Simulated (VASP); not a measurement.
Rb: electric field gradients with PBE

Crystal: Rb.

```
Rb
1.0
     4.68553    0.00000    0.00000
     0.00000    4.68553    0.00000
     0.00000    0.00000    4.68553
Rb
1
Direct
  0.00000 0.00000 0.00000
```

This isn't the form of Rb at room conditions, which is bcc.

* Program: VASP 6.6.1
* Task: electric field gradients
* Functional: PBE
* Potentials or basis: VASP PAW PBE potentials, release 64 (Rb_sv)
* Cutoff: 520 eV
* k mesh: 10 × 10 × 10
* Occupations: fermi-dirac, width 0.08 eV
* Spin: no spin polarisation
* Dipole correction: no
* Further INCAR settings: ALGO = Normal; EDIFF = 1e-08; NBANDS = 10

| Item | Value |
| --- | --- |
| Pressure | -0.1 GPa |
| Band gap on the k mesh | zero (an odd number of electrons rules out a gap without spin polarisation) |
| Largest electric field gradient by atom | under 0.05 V/Å² on every atom |

Levels at points of the mesh, in eV from the Fermi level:
```tsv
k point	band 1	band 2	band 3	band 4	band 5	band 6	band 7	band 8
(0.00, 0.00, 0.00)	-29.10	-13.14	-13.14	-13.14	-1.82	2.32	2.32	5.52
(0.50, 0.00, 0.00)	-29.10	-13.24	-13.13	-13.13	-0.17	0.31	2.88	4.02
(0.50, 0.50, 0.00)	-29.09	-13.23	-13.23	-13.12	0.87	1.59	2.01	2.01
(0.50, 0.50, 0.50)	-29.09	-13.22	-13.22	-13.22	1.83	1.83	1.83	3.58
```

It took 61 s on 1 thread of Intel Xeon 8259CL, with other jobs on the host, peak memory 0.23 GiB.
